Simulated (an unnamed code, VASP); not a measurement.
## HCl in VASP and in the unnamed code

```xyz
2
Lattice="0.0000 3.7462 3.7476 1.5333 0.0000 3.7476 1.5333 3.7462 0.0000" Properties=species:S:1:pos:R:3 pbc="T T T"
H     0.0000    0.0000    0.0000
Cl    1.5333    3.7462    3.7476
```

Alike in both runs: task relaxation of cell and atoms; functional PBEsol; k mesh 8 × 8 × 8; no spin polarisation.

|  | VASP | unnamed code |
| --- | --- | --- |
| version | VASP 6.6.1 | unnamed code |
| potentials or method | VASP PAW PBE potentials, release 64 (H_h, Cl) | scalar-relativistic, plane waves, PAW |
| plane-wave cutoff (eV) | 1230 | 420 |
| occupations | gaussian, width 0.01 eV | fixed |
| valence electrons in the cell | 8 | 8 |

```tsv
	VASP	unnamed code	unnamed code less VASP
gap on the k mesh at the Fermi level, each at its own relaxed structure (eV)	2.95	2.89	-0.061
relaxed volume (Å³/atom)	21.67	21.77	+0.100
relaxed length of the cell vector where the two differ most in proportion (Å)	5.319	5.328	+0.0097
```

VASP's potentials were made for PBE, not for PBEsol.

Time and hardware:

|  | VASP | unnamed code |
| --- | --- | --- |
| wall time | not given | 13 s |
| run on | 1 core | 1 thread |
| processor | Intel Xeon 6975P-C (Granite Rapids) | Arm Neoverse V2 |
| launch command | `mpirun -np 1 vasp_std > vasp.out` | `dft run input.yaml --threads 1 --pin off --max-ram 3072MiB --backend cpu --events-out ev --progress --plain --runs-dir out` |

Each time is that of a single run on a host shared with other jobs, which can slow it. The unnamed code's time covers its whole relaxation, of 6 steps. The unnamed code was a development build.
